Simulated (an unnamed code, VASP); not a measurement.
One calculation of Ta4N, two programs

```xyz
5
Lattice="4.1636 0.0000 0.0000 0.0000 4.1636 0.0000 0.0000 0.0000 4.1636" Properties=species:S:1:pos:R:3 pbc="T T T"
Ta    2.0818    2.0818    2.0818
Ta    0.0000    2.0818    2.0818
Ta    2.0818    0.0000    2.0818
Ta    2.0818    2.0818    0.0000
N     0.0000    0.0000    0.0000
```

Change from the starting cell: species swapped into the Mn4N type (Pm-3m, No. 221).

Alike in both runs: task relaxation of cell and atoms; functional PBE; k mesh 4 × 4 × 4; occupations gaussian, width 0.1 eV; no spin polarisation.

```csv
,VASP,unnamed code
version,VASP 6.6.1,unnamed code
potentials or method,"VASP PAW PBE potentials, release 64 (Ta_pv, N), cutoff 600 eV","scalar-relativistic, plane waves, PAW"
valence electrons in the cell,49,57
```

|  | VASP | unnamed code | unnamed code less VASP |
| --- | --- | --- | --- |
| gap on the k mesh at the Fermi level, each at its own relaxed structure (eV) | none | none | - |
| relaxed volume (Å³/atom) | 22.96 | 22.92 | -0.035 |
| relaxed cell length with the largest relative difference (Å) | 4.860 | 4.858 | -0.0024 |

A gap of «none» marks a metal or a gap that the smearing closes. VASP's potentials hold 49 valence electrons a cell and the unnamed code's 57, so a difference there can come from the potentials and not from the codes.

The k mesh is coarse, so the values compare programs but aren't converged. Spin-orbit coupling is off throughout. Noted on VASP's run: the volume moved by over 15 %.

How long it took:

|  | VASP | unnamed code |
| --- | --- | --- |
| wall time | not given | 17 s |
| run on | 1 core | 1 thread |
| processor | Intel Xeon Platinum 8259CL (Skylake/Cascade Lake) | Intel Xeon Platinum 8259CL (Skylake/Cascade Lake) |
| launch command | `mpirun -np 1 vasp_std > vasp.out` | `dft run input.yaml --threads 1 --pin off --max-ram 2560MiB --backend cpu --events-out ev --progress --plain --runs-dir out` |

Each run was timed once on a host shared with other jobs, which can slow it. The unnamed code's time covers its whole relaxation, of 8 steps. The unnamed code was a development build. These times show the scale of the cost.
